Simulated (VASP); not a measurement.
# LaH in VASP: further runs

Runs on LaH. Level: PBE. Tasks: single point, relaxation of cell and atoms.

All numbers are computed with VASP 6.6.1; they aren't measurements. Logs are shortened: lines on timing, memory, paths and dates and some standing lists are left out, and cuts for length are marked.

### 1 The cell of the first run

It takes space group P-3m1 (No. 164, trigonal). The conventional cell has a = 4.045 Å, b = 4.045 Å, c = 6.245 Å, α = 90.00°, β = 90.00°, γ = 120.00°. Within 3.1 Å of La (site symmetry 3m) lie 4 H at 2.38 to 2.46 Å. Within 3.1 Å of H (site symmetry 3m) lie 4 La at 2.38 to 2.46 Å and 3 H at 3.08 Å.

### 2 Single point, PBE

INCAR reads:

```
SYSTEM = LaH
ALGO = Normal ; EDIFF = 1E-6
ENCUT = 520 ; GGA = PE
ISIF = 2 ; ISMEAR = 0
LASPH = .TRUE. ; LCHARG = .FALSE.
LREAL = .FALSE. ; LWAVE = .FALSE.
NBANDS = 34 ; NELM = 80
PREC = Accurate ; SIGMA = 0.2
```

KPOINTS reads:

```
k-points
0
G
  6 4 4
  0 0 0
```

POSCAR reads:

```
LaH
1.0
   -4.0450604703      0.0000000000      0.0000000000
    0.0000000000      0.0000000000     -6.2447274396
    0.0000000001     -7.0062502542      0.0000000000
La H
4 4
Direct
    0.5000000000      0.2662355040      0.8333333333
    0.0000000000      0.2662355040      0.3333333333
    0.0000000000      0.7337644960      0.6666666667
    0.5000000000      0.7337644960      0.1666666667
    0.5000000000      0.6604447693      0.8333333333
    0.0000000000      0.6604447693      0.3333333333
    0.0000000000      0.3395552307      0.6666666667
    0.5000000000      0.3395552307      0.1666666667
```

Potentials or basis: VASP PAW PBE potentials, release 64 (La, H).

Command:

```sh
$ cat potpaw_PBE.64/La/POTCAR potpaw_PBE.64/H/POTCAR > POTCAR
$ mpirun -np 1 vasp_std > vasp.out
```

OUTCAR:

```text
SYSTEM = LaH
   EDIFF = 1E-6
   ENCUT = 520
   GGA = PE
   ISIF = 2
   ISMEAR = 0
   LASPH = .TRUE.
   LREAL = .FALSE.
   NELM = 80
   PREC = Accurate

 ion  position               nearest neighbor table
   1  0.500  0.266  0.833-
   2  0.000  0.266  0.333-
   3  0.000  0.734  0.667-
   4  0.500  0.734  0.167-
   5  0.500  0.660  0.833-
   6  0.000  0.660  0.333-
   7  0.000  0.340  0.667-
   8  0.500  0.340  0.167-

  LATTYP: Found a simple orthorhombic cell.
 ALAT       =     4.0450604703
 B/A-ratio  =     1.5437908742
 C/A-ratio  =     1.7320508076

  Lattice vectors:

 A1 = (  -4.0450604703,   0.0000000000,   0.0000000000)
 A2 = (   0.0000000000,   0.0000000000,  -6.2447274396)
 A3 = (   0.0000000001,  -7.0062502542,   0.0000000000)

Analysis of symmetry for initial positions (statically):
=====================================================================
 Subroutine PRICEL returns following result:

  LATTYP: Found a hexagonal cell.
 ALAT       =     4.0450604703
 C/A-ratio  =     1.5437908742

  Lattice vectors:

 A1 = (  -2.0225302351,  -3.5031251271,   0.0000000000)
 A2 = (  -2.0225302352,   3.5031251271,   0.0000000000)
 A3 = (   0.0000000000,   0.0000000000,  -6.2447274396)

   2 primitive cells build up your supercell.

 Routine SETGRP: Setting up the symmetry group for a
 simple orthorhombic supercell.

 Subroutine GETGRP returns: Found  4 space group operations
 (whereof  4 operations were pure point group operations)
 out of a pool of  8 trial point group operations.

The static configuration has the point symmetry C_2h.

Analysis of symmetry for dynamics (positions and initial velocities):
=====================================================================
 Subroutine PRICEL returns following result:

  LATTYP: Found a hexagonal cell.
 ALAT       =     4.0450604703
 C/A-ratio  =     1.5437908742

  Lattice vectors:

 A1 = (  -2.0225302351,  -3.5031251271,   0.0000000000)
 A2 = (  -2.0225302352,   3.5031251271,   0.0000000000)
 A3 = (   0.0000000000,   0.0000000000,  -6.2447274396)

   2 primitive cells build up your supercell.

 Routine SETGRP: Setting up the symmetry group for a
 simple orthorhombic supercell.

 Subroutine GETGRP returns: Found  4 space group operations
 (whereof  4 operations were pure point group operations)
 out of a pool of  8 trial point group operations.

The dynamic configuration has the point symmetry C_2h.

 Subroutine INISYM returns: Found  4 space group operations
 (whereof  4 operations are pure point group operations),
 and found     2 'primitive' translations

----------------------------------------------------------------------------------------

                                     Primitive cell

  volume of cell :      88.4900

  direct lattice vectors                    reciprocal lattice vectors
    -2.022530235 -3.503125127  0.000000000    -0.247215093 -0.142729700  0.000000000
    -2.022530235  3.503125127  0.000000000    -0.247215093  0.142729700  0.000000000
     0.000000000  0.000000000 -6.244727440     0.000000000  0.000000000 -0.160135092

  length of vectors
     4.045060470  4.045060470  6.244727440     0.285459401  0.285459401  0.160135092

  position of ions in fractional coordinates (direct lattice)
     0.333333333  0.666666667  0.266235504
     0.666666667  0.333333333  0.733764496
     0.333333333  0.666666667  0.660444769
     0.666666667  0.333333333  0.339555231

  ion indices of the primitive-cell ions
   primitive index   ion index
                 1           1
                 2           4
                 3           5
                 4           8

----------------------------------------------------------------------------------------

 KPOINTS: k-points

Automatic generation of k-mesh.
 Grid dimensions read from file:
 generate k-points for:    6    4    4

 Generating k-lattice:

  Cartesian coordinates                     Fractional coordinates (reciprocal lattice)
    -0.041202515 -0.000000000  0.000000000     0.166666667  0.000000000  0.000000000
     0.000000000  0.000000000 -0.040033773     0.000000000  0.250000000  0.000000000
     0.000000000 -0.035682425  0.000000000     0.000000000  0.000000000  0.250000000

  Length of vectors
     0.041202515  0.040033773  0.035682425

  Shift w.r.t. Gamma in fractional coordinates (k-lattice)
     0.000000000  0.000000000  0.000000000

 Subroutine IBZKPT returns following result:
 ===========================================

 Found     40 irreducible k-points:

 Following reciprocal coordinates:
            Coordinates               Weight
  0.000000  0.000000  0.000000      1.000000
  0.166667  0.000000 -0.000000      2.000000
  0.333333  0.000000  0.000000      2.000000
  0.500000  0.000000  0.000000      1.000000
  0.000000  0.250000  0.000000      2.000000
  0.166667  0.250000 -0.000000      4.000000
[... 16 lines left out ...]
  0.500000  0.250000  0.250000      2.000000
  0.500000  0.250000 -0.250000      2.000000
[... 61 lines left out ...]
  ext. energy  EPLUGINS =         0.00000000
  ---------------------------------------------------
  free energy    TOTEN  =       -36.22120463 eV

  energy without entropy =      -36.15352203  energy(sigma->0) =      -36.18736333

 E-fermi :   6.6867     XC(G=0):  -9.1800

 val. band max:        6.6809610399   @ k =   0.0000   0.2500   0.2500
 cond. band min:       6.7028718518   @ k =   0.3333   0.2500   0.2500
 fundamental gap:      0.0219108119
 Fermi energy:         6.6866854840

 k-point     1 :       0.0000    0.0000    0.0000
  band No.  band energies     occupation
      1     -26.5329      2.00000
      2     -26.4291      2.00000
      3     -26.3915      2.00000
      4     -26.3824      2.00000
      5     -10.7442      2.00000
      6     -10.6340      2.00000
[... 26 lines left out ...]
     33       7.9957      0.00000
     34       8.0648      0.00000

 k-point     2 :       0.1667    0.0000   -0.0000
  band No.  band energies     occupation
      1     -26.5160      2.00000
      2     -26.4196      2.00000
      3     -26.3870      2.00000
      4     -26.3853      2.00000
      5     -10.6949      2.00000
      6     -10.5805      2.00000
[... 26 lines left out ...]
     33       8.0385      0.00000
     34       8.0568      0.00000

 k-point     3 :       0.3333    0.0000    0.0000
  band No.  band energies     occupation
      1     -26.4744      2.00000
      2     -26.3987      2.00000
      3     -26.3987      2.00000
      4     -26.3797      2.00000
      5     -10.5827      2.00000
      6     -10.4637      2.00000
[... 26 lines left out ...]
     33       8.0694      0.00000
     34       8.0981      0.00000

 k-point     4 :       0.5000    0.0000    0.0000
  band No.  band energies     occupation
      1     -26.4294      2.00000
      2     -26.4294      2.00000
      3     -26.3821      2.00000
      4     -26.3821      2.00000
      5     -10.5306      2.00000
      6     -10.5306      2.00000
[... 26 lines left out ...]
     33       8.1001      0.00000
     34       8.1108      0.00000

 k-point     5 :       0.0000    0.2500    0.0000
  band No.  band energies     occupation
      1     -26.5181      2.00000
      2     -26.4241      2.00000
      3     -26.4069      2.00000
      4     -26.3874      2.00000
      5     -10.7067      2.00000
      6     -10.6304      2.00000
[... 621 lines left out ...]
 k-point    22 :      -0.3333    0.2500   -0.2500
  band No.  band energies     occupation
      1     -26.4574      2.00000
      2     -26.4170      2.00000
      3     -26.3886      2.00000
      4     -26.3886      2.00000
      5     -10.6332      2.00000
      6     -10.5953      2.00000
[... 26 lines left out ...]
     33       8.0687      0.00000
     34       8.1158      0.00000

 k-point    23 :       0.5000    0.2500    0.2500
  band No.  band energies     occupation
      1     -26.4242      2.00000
      2     -26.4242      2.00000
      3     -26.3873      2.00000
      4     -26.3873      2.00000
      5     -10.6746      2.00000
      6     -10.6746      2.00000
[... 26 lines left out ...]
     33       8.1167      0.00000
     34       8.1437      0.00000

 k-point    24 :       0.5000    0.2500   -0.2500
  band No.  band energies     occupation
      1     -26.4242      2.00000
      2     -26.4242      2.00000
      3     -26.3872      2.00000
      4     -26.3872      2.00000
      5     -10.6506      2.00000
      6     -10.6506      2.00000
[... 26 lines left out ...]
     33       8.0968      0.00000
     34       8.1331      0.00000

 [... further k-points ...]

------------------------ aborting loop because EDIFF is reached ----------------------------------------

  FORCE on cell =-STRESS in cart. coord.  units (eV):
  Direction    XX          YY          ZZ          XY          YZ          ZX
  --------------------------------------------------------------------------------------
  -------------------------------------------------------------------------------------
  Total       -0.0669095     -0.1136734     -0.1302798      0.0000000     -0.0053301      0.0000000
  in kB       -0.6057231     -1.0290710     -1.1794066      0.0000000     -0.0482528      0.0000000
  external PRESSURE =      -0.9380669 kB  Pullay stress =       0.0000000 kB

 VOLUME and BASIS-vectors are now :
 -----------------------------------------------------------------------------
  energy-cutoff  :      520.00
  volume of cell :      176.98
      direct lattice vectors                 reciprocal lattice vectors
    -4.045060470  0.000000000  0.000000000    -0.247215093 -0.000000000  0.000000000
     0.000000000  0.000000000 -6.244727440     0.000000000  0.000000000 -0.160135092
     0.000000000 -7.006250254  0.000000000     0.000000000 -0.142729700  0.000000000

 POSITION                                       TOTAL-FORCE (eV/Angst)
 -----------------------------------------------------------------------------------
     -2.02253     -5.83854     -1.66257         0.000000     -0.001635      0.000753
      0.00000     -2.33542     -1.66257         0.000000     -0.001635      0.000753
      0.00000     -4.67083     -4.58216        -0.000000      0.001635     -0.000753
     -2.02253     -1.16771     -4.58216        -0.000000      0.001635     -0.000753
     -2.02253     -5.83854     -4.12430        -0.000000      0.000049      0.001298
      0.00000     -2.33542     -4.12430        -0.000000      0.000049      0.001298
      0.00000     -4.67083     -2.12043         0.000000     -0.000049     -0.001298
     -2.02253     -1.16771     -2.12043         0.000000     -0.000049     -0.001298
 -----------------------------------------------------------------------------------
    total drift:                               -0.000000     -0.000000     -0.000000

  FREE ENERGIE OF THE ION-ELECTRON SYSTEM (eV)
  ---------------------------------------------------
  free  energy   TOTEN  =       -36.2212046348 eV

  energy  without entropy=      -36.1535220268  energy(sigma->0) =      -36.18736333
```

Wall time 4.5 min (1 thread of Intel Xeon Platinum 8559C (Emerald Rapids), shared host); peak memory 0.39 GiB.

What came out:

| Item | Value |
| --- | --- |
| Free energy | -36.2212 eV |
| Pressure | -0.1 GPa |
| Band gap on the k mesh | zero (bands 24 and 25 overlap by 1.15 eV) |

Caveat: spin-orbit coupling is left out, which moves the levels of the heavy elements.

### 3 Single point, PBE

INCAR reads:

```
ALGO     = Normal         # electronic algorithm
EDIFF    = 1E-6           # SCF threshold, eV
ENCUT    = 520            # plane-wave cutoff, eV
GGA      = PE             # functional
ISIF     = 2              # what is computed and relaxed
ISMEAR   = 0              # smearing method
LASPH    = True           # aspherical terms in the spheres
LCHARG   = True           # write CHGCAR
LELF     = True           # ELF
LREAL    = False          # projectors in reciprocal space
LVHAR    = True         
LWAVE    = False          # write WAVECAR
NBANDS   = 34             # bands
NELM     = 100            # most SCF steps
PREC     = Accurate       # precision mode
SIGMA    = 0.2            # smearing width, eV
```

KPOINTS reads:

```
k-points
0
Gamma
  6 4 4
```

POSCAR reads:

```
LaH
1.0
   -4.0463550505      0.0001792464     -0.0018082932
   -0.0027532406     -0.0055087388     -6.2446520246
    0.0003215639     -6.9989143187     -0.0060463704
La H
4 4
Direct
    0.5002448297      0.2659654378      0.8333262273
   -0.0000945803      0.2659472646      0.3333081740
    0.0001492700      0.7340362088      0.6666703984
    0.4997039385      0.7340405658      0.1666966596
    0.5002687804      0.6605299687      0.8332614814
   -0.0001895301      0.6604867253      0.3332424514
    0.0001321694      0.3394987315      0.6667349421
    0.4997851224      0.3394950975      0.1667596656
```

Potentials or basis: VASP PAW PBE potentials, release 64 (La, H).

Command:

```sh
$ cat potpaw_PBE.64/La/POTCAR potpaw_PBE.64/H/POTCAR > POTCAR
$ mpirun -np 1 vasp_std > vasp.out
```

Run time: 9.2 min. Hardware: 1 thread of Intel Xeon Platinum 8559C (Emerald Rapids), shared host; peak memory 0.44 GiB.

Results (log left out):

* Free energy: -36.2212 eV
* Pressure: -0.1 GPa
* Largest force: 0.010 eV/Å
* Band gap on the k mesh: zero (bands 24 and 25 overlap by 1.15 eV)

Forces in eV/Å, atoms in the order of the input:
```
La   0.000 -0.001 -0.009
La   0.000 -0.001 -0.009
La   0.001  0.001  0.009
La  -0.001  0.002  0.009
H    0.001  0.000  0.003
H    0.000 -0.001  0.003
H    0.000  0.000 -0.003
H    0.000  0.001 -0.003
```

Stress tensor (GPa, compression positive):
```
-0.05  0.00 -0.01
 0.00 -0.05 -0.03
-0.01 -0.03 -0.14
```

Levels at points of the mesh, in eV from the Fermi level:
| k point | band 21 | band 22 | band 23 | band 24 | band 25 | band 26 | band 27 | band 28 |
| --- | --- | --- | --- | --- | --- | --- | --- | --- |
| (0.00, 0.00, 0.00) | -1.16 | -0.15 | 0.22 | 0.62 | 0.67 | 0.69 | 0.71 | 0.97 |
| (0.50, 0.00, 0.00) | -0.98 | -0.98 | -0.49 | -0.49 | 0.31 | 0.31 | 0.74 | 0.74 |
| (0.00, 0.50, 0.00) | -1.63 | -0.90 | -0.60 | 0.40 | 0.59 | 0.69 | 0.70 | 0.70 |
| (0.50, 0.50, 0.00) | -1.02 | -1.02 | -0.96 | -0.96 | 0.14 | 0.14 | 0.17 | 0.18 |
| (0.00, 0.00, 0.50) | -0.78 | -0.78 | -0.28 | -0.28 | 0.60 | 0.60 | 0.88 | 0.88 |
| (0.50, 0.00, 0.50) | -1.16 | -1.16 | -0.15 | -0.15 | 0.61 | 0.61 | 0.68 | 0.68 |
| (0.00, 0.50, 0.50) | -1.44 | -1.44 | -0.66 | -0.66 | 0.33 | 0.33 | 0.64 | 0.64 |
| (0.50, 0.50, 0.50) | -1.63 | -1.63 | -0.61 | -0.60 | 0.40 | 0.40 | 0.89 | 0.89 |

Caveat: spin-orbit coupling is left out, which moves the levels of the heavy elements.

### 4 Relaxation of cell and atoms, PBE

INCAR reads:

```
SYSTEM = LaH
PREC = Accurate
ENCUT = 600
EDIFF = 1E-7
ISMEAR = 0
SIGMA = 0.1
LREAL = .False.
LASPH = .True.
NELM = 60
ALGO = Normal
ISIF = 3
LWAVE = .False.
LCHARG = .False.
GGA = PE
IBRION = 2
NSW = 100
EDIFFG = -0.01
```

KPOINTS reads:

```
regular mesh
0
Gamma
  12 12 6
  0 0 0
```

POSCAR reads:

```
LaH
1.0
    4.0385825923      0.0000000000      0.0000000000
   -2.0192912962      3.4975151203      0.0000000000
    0.0000000000      0.0000000000      6.2309291569
La H
2 2
Direct
    0.6666666667      0.3333333333      0.7345079715
    0.3333333333      0.6666666667      0.2654920285
    0.6666666667      0.3333333333      0.3395737810
    0.3333333333      0.6666666667      0.6604262190
```

Command:

```sh
$ cat potpaw_PBE.64/La/POTCAR potpaw_PBE.64/H/POTCAR > POTCAR
$ mpirun -np 1 vasp_std > vasp.out
```

Run time: 7.2 min. Hardware: 1 thread of Intel Xeon Platinum 8559C (Emerald Rapids), shared host; peak memory 0.36 GiB.

The run converged. Its results:

```yaml
Free_energy: -18.1014 eV
Relaxed_volume: 22.09 Å³/atom
Relaxed_cell: a = 4.044 Å, b = 4.044 Å, c = 6.240 Å, α = 90.00°, β = 90.00°, γ = 120.00°
Space_group_after_relaxing_to_0.1_Å: P-3m1 (No. 164)
Energy_gained_by_relaxing: 0.1 meV/atom
Ionic_steps: 5
Pressure_after_relaxing: 0.0 GPa
Band_gap_on_the_k_mesh: zero (bands 12 and 13 overlap by 1.23 eV)
```

Forces in eV/Å, atoms in the order of the input:
```
La   0.000  0.000 -0.002
La   0.000  0.000  0.002
H    0.000  0.000  0.001
H    0.000  0.000 -0.001
```

The path:
| step | energy change (eV) | largest force (eV/Å) | pressure (GPa) | volume (Å³) |
| --- | --- | --- | --- | --- |
| 1 | 0.0000 | 0.0189 | 0.13 | 88.01 |
| 2 | -0.0001 | 0.0200 | 0.03 | 88.24 |
| 3 | -0.0002 | 0.0207 | -0.02 | 88.35 |
| 4 | -0.0002 | 0.0121 | -0.01 | 88.36 |
| 5 | -0.0002 | 0.0024 | 0.00 | 88.37 |

Final structure:
```
CELL_PARAMETERS angstrom
4.04390 0.00000 0.00000
-2.02195 3.50212 0.00000
0.00000 0.00000 6.23985
ATOMIC_POSITIONS crystal
La 0.66667 0.33333 0.73385
La 0.33333 0.66667 0.26615
H 0.66667 0.33333 0.33953
H 0.33333 0.66667 0.66047
```

Levels at points of the mesh, in eV from the Fermi level:
```
           k point  band 9  band 10  band 11  band 12  band 13  band 14  band 15  band 16
(0.00, 0.00, 0.00)   -5.76    -5.35     0.20     0.67     0.67     0.94     0.94     0.97
(0.50, 0.00, 0.00)   -4.61    -4.58    -1.19    -0.18     0.59     0.64     1.14     1.27
(0.00, 0.00, 0.50)   -5.26    -5.23    -0.93     0.56     0.66     0.66     0.68     0.68
(0.50, 0.00, 0.50)   -4.48    -4.40    -1.66    -0.63     0.37     0.86     1.10     1.32
```

Caveat: spin-orbit coupling is left out, which moves the levels of the heavy elements.

### 5 The runs side by side

| task | cell | k mesh | cutoff (eV) | smearing | gap on the mesh (eV) | pressure (GPa) |
| --- | --- | --- | --- | --- | --- | --- |
| single point | a = 4.045, b = 6.245, c = 7.006 Å, 8 atoms, atomic positions A | 6 × 4 × 4 | 520 | gaussian 0.2 eV | none | -0.1 |
| single point | a = 4.046, b = 6.245, c = 6.999 Å, angles 89.9, 90.0, 89.9°, 8 atoms, atomic positions A | 6 × 4 × 4 | 520 | gaussian 0.2 eV | none | -0.1 |
| relaxation of cell and atoms | relaxed from a = 4.039, b = 4.039, c = 6.231 Å, angles 90.0, 90.0, 120.0°, 4 atoms, atomic positions B | 12 × 12 × 6 | 600 | gaussian 0.1 eV | none | 0.0 |

Alike in all rows: level PBE; potentials or basis VASP PAW PBE potentials, release 64 (La, H); no spin polarisation.

Caveats: spin-orbit coupling is left out, which moves the levels of the heavy elements.

Total energies depend on the potentials used, so only differences within one code and one set of settings carry meaning.
